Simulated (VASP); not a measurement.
The system is Dy3GaS2.

```xyz
6
Lattice="4.3166 0.0000 0.0000 -2.1583 3.7383 0.0000 0.0000 0.0000 7.5799" Properties=species:S:1:pos:R:3 pbc="T T T"
Dy    2.1583    1.2461    6.4465
Dy    0.0000    2.4922    1.1334
Dy    0.0000    0.0000    0.0000
Ga    0.0000    0.0000    3.7899
S     2.1583    1.2461    1.4080
S     0.0000    2.4922    6.1719
```

The cell was generated, and may not be a known phase.

* Program: VASP 6.6.1
* Task: relaxation of cell and atoms
* Functional: PBE
* Potentials or basis: VASP PAW PBE potentials, release 64 (Dy_3, Ga_d, S), 4f in core
* Cutoff: 500 eV
* k mesh: 4 × 4 × 2
* Occupations: gaussian, width 0.2 eV
* Spin: no spin polarisation

At the start: pressure 28.5 GPa; volume 20.39 Å³/atom.

Task: How do energy, volume and symmetry change on relaxing?

Result: Over 27 steps the energy falls by 1284.0 meV/atom and the volume is 21.58 Å³/atom (+5.8 %); space group P-3m1 (No. 164, to 0.1 Å) before and after.

The path:
```tsv
step	energy change (eV)	largest force (eV/Å)	pressure (GPa)	volume (Å³)
1	0.0000	4.5625	28.49	122.31
2	-2.7702	1.2414	-7.54	197.59
3	-3.7130	1.4743	-1.84	163.93
4	-4.1564	1.4939	-2.01	160.07
5	-5.2542	2.1633	-0.98	147.86
6	-3.3419	10.7795	23.15	120.54
7	-5.2290	3.7118	2.80	140.28
8	-5.0542	5.9096	8.83	131.76
9	-5.2130	4.9033	6.04	135.16
10	-5.3113	4.8243	5.96	134.84
11	-5.5872	4.6135	5.74	133.87
12	-6.0646	4.2433	5.59	131.84
13	-6.7095	3.6572	6.52	127.48
14	-4.2202	0.6435	24.38	117.48
15	-6.4339	4.3195	8.61	126.15
16	-6.1776	3.2345	13.25	121.97
17	-6.4240	4.0711	10.12	124.44
18	-7.1880	2.0574	5.21	127.04
19	-7.5715	0.6226	1.46	129.95
20	-7.5264	0.7666	-2.52	135.87
21	-7.6395	0.3103	-1.13	133.08
22	-7.6469	0.1047	-0.53	132.19
23	-7.6469	0.1437	-0.63	132.35
24	-7.6638	0.1184	-0.55	131.91
25	-7.6966	0.0529	-0.19	130.56
26	-7.6858	0.0396	0.98	127.82
27	-7.7042	0.0082	0.21	129.46
```

Final structure:
```
CELL_PARAMETERS angstrom
5.17172 0.00000 0.00000
-2.58586 4.47884 0.00000
0.00000 0.00000 5.58917
ATOMIC_POSITIONS crystal
Dy 0.66667 0.33333 0.64744
Dy 0.33333 0.66667 0.35256
Dy 0.00000 0.00000 0.00000
Ga 0.00000 0.00000 0.50000
S 0.66667 0.33333 0.13209
S 0.33333 0.66667 0.86791
```

Caveat: the k points lie up to 0.56 Å⁻¹ apart in the final cell; a cell axis changed by over 15 % at a fixed basis, so the end point is rough; the run has no spin polarisation.

Cost: the PBE cell relaxation behind this (6 atoms in its input) took 7.8 min of wall time on one MPI rank of AMD EPYC 9R45 (Zen 5). Command: `mpirun -np 1 vasp_std > vasp.out`. The host was shared, so the time is rough.
